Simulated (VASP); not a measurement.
# MoSe2 in VASP: a series of runs, part 2 of 2

VASP 6.6.1.

### 4 Single point, PBE+D3(BJ)

Input file INCAR:

```
PREC = Accurate
ENCUT = 400
EDIFF = 1E-6
ISMEAR = -1
SIGMA = 0.02
LREAL = F
LASPH = T
NELM = 120
ALGO = Normal
ISIF = 2
LWAVE = F
LCHARG = F
GGA = PE
IVDW = 12
NBANDS = 136
GGA_COMPAT = F
NELMDL = -8
```

Input file KPOINTS:

```
Automatic mesh
0
Gamma
  1 1 1
```

Input file POSCAR:

```
MoSe2
1.0
    9.9600000000      0.0000000000      0.0000000000
   -4.9800000000      8.6256130000      0.0000000000
    0.0000000000      0.0000000000     15.1500000000
Mo Se
9 18
Direct
   -0.0042006961      0.0009158769      0.1868316832
   -0.0035862693      0.3246146100      0.1877029703
   -0.0078570815      0.6589444715      0.1783762376
    0.3376190242     -0.0081153652      0.1889504950
    0.3380835876      0.3395005085      0.1834983498
    0.3267489944      0.6442208803      0.1898151815
    0.6808279747     -0.0030026851      0.1841650165
    0.6511775796      0.3031784524      0.1754323432
    0.6497091114      0.6531130019      0.1739405941
    0.2407790339      0.1340078670      0.3060924092
    0.2233926893      0.1030303585      0.0777755776
    0.2216961867      0.4409425742      0.3033597360
    0.2144771815      0.4165848850      0.0679669967
    0.2155496028      0.7705771172      0.2919207921
    0.2168740636      0.7662180068      0.0786336634
    0.5525394331      0.1128499505      0.2983168317
    0.5620188419      0.0834955150      0.0694719472
    0.5827512301      0.4525707332      0.2881980198
    0.5559843666      0.4291173277      0.0588514851
    0.5544132206      0.7635051561      0.2964224422
    0.5383797670      0.7580446746      0.0705610561
    0.9124622700      0.1109486363      0.2977953795
    0.9043541096      0.1204552071      0.0812079208
    0.8960652018      0.4367689578      0.2981650165
    0.8884886422      0.4458929470      0.0752409241
    0.8869617210      0.7735218355      0.2839009901
    0.8736622559      0.7899148733      0.0706468647
```

Potentials or basis: VASP PAW PBE potentials, release 64 (Mo_sv, Se).

The run is started by

```bash
> cat potpaw_PBE.64/Mo_sv/POTCAR potpaw_PBE.64/Se/POTCAR > POTCAR
> mpirun -np 1 vasp_gam > vasp.out
```

OUTCAR:

```text
PREC = Accurate
   ENCUT = 400
   EDIFF = 1E-6
   ISMEAR = -1
   LREAL = F
   LASPH = T
   NELM = 120
   ISIF = 2
   GGA = PE
   IVDW = 12
   NELMDL = -8
 IVDW          = 12

 ion  position               nearest neighbor table
   1  0.996  0.001  0.187-  22 2.37  23 2.43  26 2.45  27 2.54  11 2.57  10 2.78   7 3.12   2 3.22
                             3 3.39   5 3.39   4 3.45   9 3.46
   2  0.996  0.325  0.188-  23 2.39  24 2.48  22 2.50  25 2.61  12 2.62  13 2.62   7 3.21   1 3.22
[... 393 lines left out ...]
  -------------------------------------------------------------------------------------
  Total     -10.20208    -5.13784   -13.42894    -1.27441    -7.44384    -4.69124
  in kB     -12.55849    -6.32454   -16.53067    -1.56876    -9.16317    -5.77479
  external pressure =      -11.80 kB  Pullay stress =        0.00 kB

 VOLUME and BASIS-vectors are now :
 -----------------------------------------------------------------------------
  energy-cutoff  :      400.00
  volume of cell :     1301.55
      direct lattice vectors                 reciprocal lattice vectors
     9.960000000  0.000000000  0.000000000     0.100401606  0.057966895  0.000000000
    -4.980000000  8.625613000  0.000000000     0.000000000  0.115933789  0.000000000
     0.000000000  0.000000000 15.150000000     0.000000000  0.000000000  0.066006601

 POSITION                                       TOTAL-FORCE (eV/Angst)
 -----------------------------------------------------------------------------------
      9.91360      0.00790      2.83050         2.908906      0.087561     -0.503380
      8.30770      2.80000      2.84370         1.516155      1.616804      0.148107
      6.60020      5.68380      2.70240        -0.032203      0.951803      1.200427
     -1.57690      8.55561      2.86260        -0.498187      0.452924     -0.817390
      1.67660      2.92840      2.78000         1.309252     -1.023711      0.515786
      0.04620      5.55680      2.87570        -1.189604      1.255403     -1.495121
[... 19 lines left out ...]
      4.98200      6.67210      4.30110        -0.795466     -0.650491      0.470791
      4.76790      6.81350      1.07030         1.194626     -0.758647      0.191427
 -----------------------------------------------------------------------------------
    total drift:                               -0.000195      0.000110      0.001751

  FREE ENERGIE OF THE ION-ELECTRON SYSTEM (eV)
  ---------------------------------------------------
  free  energy   TOTEN  =      -186.4010999038 eV

  energy  without entropy=     -186.4010999038  energy(sigma->0) =     -186.40109990
```

OSZICAR:

```text
N       E                     dE             d eps       ncg     rms          rms(c)
DAV:   1     0.207574770031E+04    0.20757E+04   -0.11937E+05   352   0.124E+03
DAV:   2     0.117582923472E+02   -0.20640E+04   -0.20172E+04   328   0.327E+02
DAV:   3    -0.176384025588E+03   -0.18814E+03   -0.18452E+03   328   0.825E+01
[... 24 lines left out ...]
DAV:  28    -0.177240169268E+03   -0.33731E-04   -0.10212E-06   192   0.212E-03    0.137E-03
DAV:  29    -0.177240180335E+03   -0.11067E-04   -0.33681E-07   184   0.153E-03    0.843E-04
DAV:  30    -0.177240184581E+03   -0.42459E-05   -0.16405E-07   176   0.748E-04    0.459E-04
DAV:  31    -0.177240185787E+03   -0.12060E-05   -0.39621E-08   160   0.434E-04    0.225E-04
DAV:  32    -0.177240186079E+03   -0.29243E-06    0.36956E-09   160   0.295E-04
   1 F= -.18640110E+03 E0= -.18640110E+03  d E =-.127958E-10
```

stdout:

```text
POSCAR found type information on POSCAR MoSe
 POSCAR found :  2 types and      27 ions
 scaLAPACK will be used
 -----------------------------------------------------------------------------
|                                                                             |
|                                                                             |
|     You have a (more or less) 'large supercell' and for larger cells it     |
|     might be more efficient to use real-space projection operators.         |
|     Therefore, try LREAL= Auto in the INCAR file.                           |
|     Mind: For very accurate calculation, you might also keep the            |
|     reciprocal projection scheme (i.e. LREAL=.FALSE.).                      |
|                                                                             |
 -----------------------------------------------------------------------------

 LDA part: xc-table for (Slater+PW92), standard interpolation
 POSCAR, INCAR and KPOINTS ok, starting setup
 FFT: planning ... GRIDC
 FFT: planning ... GRID_SOFT
 FFT: planning ... GRID
 WAVECAR not read
 entering main loop
```

It took 6 min on 1 thread of Intel Xeon 6975P-C (Granite Rapids), shared host; peak memory 0.92 GiB.

What came out:

```yaml
Free_energy: -186.4011 eV
Largest_force: 3.038 eV/Å
Dispersion_energy_per_atom: -0.339 eV
```

Forces on the atoms (eV/Å):
```
Mo   2.909  0.088 -0.503
Mo   1.516  1.617  0.148
Mo  -0.032  0.952  1.200
Mo  -0.498  0.453 -0.817
Mo   1.309 -1.024  0.516
Mo  -1.190  1.255 -1.495
Mo  -1.341 -0.980  1.315
Mo   0.966  2.744  0.877
Mo   1.903  0.715  0.965
Se  -0.026 -1.196 -1.812
Se   0.111  0.215  0.743
Se   0.223 -0.568 -0.831
Se  -0.663  1.324  1.071
Se   0.031 -0.588  0.093
Se   0.572  0.069 -0.056
Se   1.087 -0.950 -0.586
Se  -1.103  0.121  0.446
Se  -1.212 -1.273 -0.375
Se  -0.644 -0.155  1.371
Se   0.011  0.251 -0.891
Se  -0.329  0.684  0.413
Se  -2.046 -0.045  0.826
Se  -0.667 -0.963 -1.732
Se  -1.445  0.064 -1.100
Se   0.158 -1.399 -0.449
Se  -0.795 -0.650  0.471
Se   1.195 -0.759  0.191
```

Caveat: the k points lie up to 0.73 Å⁻¹ apart; the atoms stand as in a frame of molecular dynamics.

### 5 Single point, PBE+D3(BJ)

Input file INCAR:

```
  PREC = Accurate
  ENCUT = 400
  EDIFF = 1E-6
  ISMEAR = -1
  SIGMA = 0.02
  LREAL = F
  LASPH = T
  NELM = 120
  ALGO = Normal
  ISIF = 2
  LWAVE = F
  LCHARG = F
  GGA = PE
  IVDW = 12
  NBANDS = 136
  GGA_COMPAT = F
  NELMDL = -8
```

KPOINTS is that of step 4.

Input file POSCAR:

```
MoSe2
1.0
    9.9600000000      0.0000000000      0.0000000000
   -4.9800000000      8.6256130000      0.0000000000
    0.0000000000      0.0000000000     15.1500000000
Mo Se
9 18
Direct
    0.0093426483      0.0007535696      0.2019867987
    0.0156269982      0.3566355226      0.1851683168
    0.0014692620      0.6615529818      0.1849768977
    0.3433028346      0.0052402073      0.1964950495
    0.3510768317      0.3252058723      0.1947986799
    0.3621882228      0.6655411042      0.1921320132
    0.6862591899      0.0050083397      0.1955775578
    0.6806908989      0.3268637255      0.1961782178
    0.6836559878      0.6591995259      0.1939141914
    0.2172643720      0.1073199087      0.3022772277
    0.2175758678      0.0933846673      0.0849768977
    0.2412941582      0.4523272723      0.2933399340
    0.2370671930      0.4657408117      0.0764026403
    0.2229123700      0.7712263465      0.2905676568
    0.2373083955      0.7941348632      0.0841584158
    0.5657575535      0.1124789624      0.2994455446
    0.5582938650      0.1156439548      0.0736633663
    0.5810407963      0.4376036810      0.3018943894
    0.5690232977      0.4475044266      0.0909240924
    0.5940446501      0.7797358866      0.2950825083
    0.5871056746      0.7920828352      0.0807062706
    0.8911676074      0.1499255763      0.2964422442
    0.8918792577      0.1164091178      0.0911551155
    0.8816974731      0.4465073961      0.3151815182
    0.8767855306      0.4454987721      0.0783894389
    0.9040246274      0.7663223472      0.3007656766
    0.8880152629      0.7831791201      0.0826534653
```

Potentials or basis: VASP PAW PBE potentials, release 64 (Mo_sv, Se).

The run is started by

```bash
> cat potpaw_PBE.64/Mo_sv/POTCAR potpaw_PBE.64/Se/POTCAR > POTCAR
> mpirun -np 1 vasp_gam > vasp.out
```

OUTCAR:

```text
PREC = Accurate
   ENCUT = 400
   EDIFF = 1E-6
   ISMEAR = -1
   LREAL = F
   LASPH = T
   NELM = 120
   ISIF = 2
   GGA = PE
   IVDW = 12
   NELMDL = -8
 IVDW          = 12

 ion  position               nearest neighbor table
   1  0.009  0.001  0.202-  10 2.35  26 2.52  11 2.53  27 2.61  23 2.62  22 2.72   7 3.24   4 3.31
                             5 3.32   9 3.33   3 3.35
   2  0.016  0.357  0.185-  22 2.46  23 2.51  13 2.52  12 2.55  25 2.56  24 2.77   3 3.11   8 3.20
                             6 3.28   7 3.40
   3  0.001  0.662  0.185-  25 2.47  26 2.47  14 2.49  15 2.55  27 2.55  24 2.71   2 3.11   9 3.16
                             8 3.27   1 3.35   4 3.42
   4  0.343  0.005  0.196-  14 2.47  16 2.47  15 2.49  11 2.51  10 2.54  17 2.63   5 3.15   8 3.28
                             1 3.31   7 3.42   3 3.42   6 3.48
   5  0.351  0.325  0.195-  19 2.46  10 2.50  12 2.53  18 2.56  11 2.61  13 2.84   4 3.15   8 3.27
                             9 3.32   1 3.32   6 3.34
   6  0.362  0.666  0.192-  12 2.40  13 2.47  20 2.54  21 2.58  14 2.59  15 2.73   9 3.23   2 3.28
                             7 3.31   5 3.34   4 3.48
   7  0.686  0.005  0.196-  22 2.37  23 2.38  20 2.47  16 2.52  21 2.53  17 2.77   8 3.23   1 3.24
                             6 3.31   2 3.40   4 3.42   9 3.43
   8  0.681  0.327  0.196-  18 2.42  16 2.42  25 2.47  24 2.51  19 2.56  17 2.61   2 3.20   7 3.23
                             3 3.27   5 3.27   4 3.28   9 3.30
   9  0.684  0.659  0.194-  20 2.38  19 2.40  27 2.45  26 2.50  18 2.52  21 2.63   3 3.16   6 3.23
                             8 3.30   5 3.32   1 3.33   7 3.43
  10  0.217  0.107  0.302-   1 2.35   5 2.50   4 2.54
  11  0.218  0.093  0.085-   4 2.51   1 2.53   5 2.61
  12  0.241  0.452  0.293-   6 2.40   5 2.53   2 2.55
  13  0.237  0.466  0.076-   6 2.47   2 2.52   5 2.84
  14  0.223  0.771  0.291-   4 2.47   3 2.49   6 2.59
  15  0.237  0.794  0.084-   4 2.49   3 2.55   6 2.73
[... 10 lines left out ...]
  26  0.904  0.766  0.301-   3 2.47   9 2.50   1 2.52
  27  0.888  0.783  0.083-   9 2.45   3 2.55   1 2.61

  LATTYP: Found a hexagonal cell.
 ALAT       =     9.9600000000
 C/A-ratio  =     1.5210843373

  Lattice vectors:

 A1 = (   9.9600000000,   0.0000000000,   0.0000000000)
[... 181 lines left out ...]
   LHFCALC =     F    Hartree Fock is set to
   AEXX    =    0.0000 exact exchange contribution
   IVDW    =    12    specifies the selected vdW correction
   LEPSILON=     F    determine dielectric tensor
   LRPA    =     F    only Hartree local field effects (RPA)
 non-spin polarized calculation
  energy-cutoff  :      400.00
  volume of cell :     1301.55
 maximum number of plane-waves:     11851
 NGX is ok and might be reduce to    70
   NGX = 33   NGY = 33   NGZ = 49

 number of electron     234.0000006 magnetization

 Free energy of the ion-electron system (eV)
  ---------------------------------------------------
  ext. energy  EPLUGINS =         0.00000000
  ---------------------------------------------------
  free energy    TOTEN  =      -176.74348428 eV

  energy without entropy =     -176.74348428  energy(sigma->0) =     -176.74348428

 E-fermi :   0.1307     XC(G=0):  -5.1886

 val. band max:       -0.4139722079   @ k =   0.0000   0.0000   0.0000
 cond. band min:       0.7661189446   @ k =   0.0000   0.0000   0.0000
 fundamental gap:      1.1800911524
 Fermi energy:         0.1306545289

 k-point     1 :       0.0000    0.0000    0.0000
  band No.  band energies     occupation
      1     -61.2525      2.00000
      2     -61.2412      2.00000
      3     -61.2198      2.00000
      4     -61.2117      2.00000
      5     -61.2042      2.00000
      6     -61.1992      2.00000
[... 121 lines left out ...]
    128       1.5745      0.00000
    129       1.6680      0.00000
 [bands above 129 left out]

------------------------ aborting loop because EDIFF is reached ----------------------------------------

 Edisp (eV)   -9.26589

 E8    (eV) :    -4.2439

  FORCE on cell =-STRESS in cart. coord.  units (eV):
  Direction    XX          YY          ZZ          XY          YZ          ZX
  --------------------------------------------------------------------------------------
  -------------------------------------------------------------------------------------
  Total       0.35064     3.05050    10.08455     3.23624     3.10868    -5.80334
  in kB       0.43163     3.75508    12.41381     3.98373     3.82671    -7.14375
  external pressure =        5.53 kB  Pullay stress =        0.00 kB

 VOLUME and BASIS-vectors are now :
 -----------------------------------------------------------------------------
  energy-cutoff  :      400.00
  volume of cell :     1301.55
      direct lattice vectors                 reciprocal lattice vectors
     9.960000000  0.000000000  0.000000000     0.100401606  0.057966895  0.000000000
    -4.980000000  8.625613000  0.000000000     0.000000000  0.115933789  0.000000000
     0.000000000  0.000000000 15.150000000     0.000000000  0.000000000  0.066006601

 POSITION                                       TOTAL-FORCE (eV/Angst)
 -----------------------------------------------------------------------------------
      0.08930      0.00650      3.06010        -2.038616     -0.093374     -2.326515
     -1.62040      3.07620      2.80530        -0.586400      0.180576      0.531281
     -3.27990      5.70630      2.80240         0.044850      0.189705      0.500472
      3.39320      0.04520      2.97690        -0.410810     -0.036861     -1.394908
      1.87720      2.80510      2.95120        -2.383189      0.619654     -0.964330
      0.29300      5.74070      2.91080        -1.707018      2.173547     -1.360387
[... 19 lines left out ...]
      5.18780      6.61000      4.55660        -0.311020      0.530004      0.696975
      4.94440      6.75540      1.25220         1.285637      0.186415      0.022538
 -----------------------------------------------------------------------------------
    total drift:                                0.000375     -0.000379     -0.000747

  FREE ENERGIE OF THE ION-ELECTRON SYSTEM (eV)
  ---------------------------------------------------
  free  energy   TOTEN  =      -186.0093718470 eV

  energy  without entropy=     -186.0093718470  energy(sigma->0) =     -186.00937185
```

stdout:

```text
POSCAR found type information on POSCAR MoSe
 POSCAR found :  2 types and      27 ions
 scaLAPACK will be used
 -----------------------------------------------------------------------------
|                                                                             |
|                                                                             |
|     You have a (more or less) 'large supercell' and for larger cells it     |
|     might be more efficient to use real-space projection operators.         |
|     Therefore, try LREAL= Auto in the INCAR file.                           |
|     Mind: For very accurate calculation, you might also keep the            |
|     reciprocal projection scheme (i.e. LREAL=.FALSE.).                      |
|                                                                             |
 -----------------------------------------------------------------------------

 LDA part: xc-table for (Slater+PW92), standard interpolation
 POSCAR, INCAR and KPOINTS ok, starting setup
 FFT: planning ... GRIDC
 FFT: planning ... GRID_SOFT
 FFT: planning ... GRID
 WAVECAR not read
 entering main loop
```

It took 6 min on 1 thread of Intel Xeon 6975P-C (Granite Rapids), shared host; peak memory 0.92 GiB.

What came out:

* Free energy: -186.0094 eV
* Largest force: 3.474 eV/Å
* Dispersion energy per atom: -0.343 eV

Forces on the atoms (eV/Å):
```
Mo  -2.039 -0.093 -2.327
Mo  -0.586  0.181  0.531
Mo   0.045  0.190  0.500
Mo  -0.411 -0.037 -1.395
Mo  -2.383  0.620 -0.964
Mo  -1.707  2.174 -1.360
Mo  -3.051 -0.535 -1.574
Mo  -0.732  0.639 -1.862
Mo  -0.043  1.146 -0.636
Se   1.727  0.558  1.737
Se   0.031  1.028  0.478
Se   0.179 -0.818  1.108
Se   1.102 -1.156  0.387
Se   1.055 -0.310  1.095
Se   0.757 -1.118  0.091
Se   0.137 -1.063  1.261
Se   0.680 -0.483  1.708
Se  -1.533 -0.034  0.913
Se   0.427 -1.245 -1.312
Se  -1.584  0.105  1.896
Se  -0.157 -0.851  0.601
Se   2.539 -0.828  1.697
Se   1.598  0.731 -1.227
Se   1.636  0.503 -1.704
Se   1.337 -0.018 -0.362
Se  -0.311  0.530  0.697
Se   1.286  0.186  0.023
```

Caveat: the k points lie up to 0.73 Å⁻¹ apart; the atoms stand as in a frame of molecular dynamics.

### 6 Overview

| cell | largest force (eV/Å) |
| --- | --- |
| as given, atomic positions A | 3.96 |
| as given, atomic positions B | 2.85 |
| as given, atomic positions C | 3.04 |
| as given, atomic positions D | 3.47 |

Alike in all rows: task single point; level PBE+D3(BJ); potentials or basis VASP PAW PBE potentials, release 64 (Mo_sv, Se); no spin polarisation; k mesh 1 × 1 × 1; cutoff (eV) 400; smearing fermi-dirac 0.02 eV.

Caveats: all runs use coarse meshes; the atoms stand as in a frame of molecular dynamics (at least some runs).

Absolute energies hang on the potentials; compare differences alone.
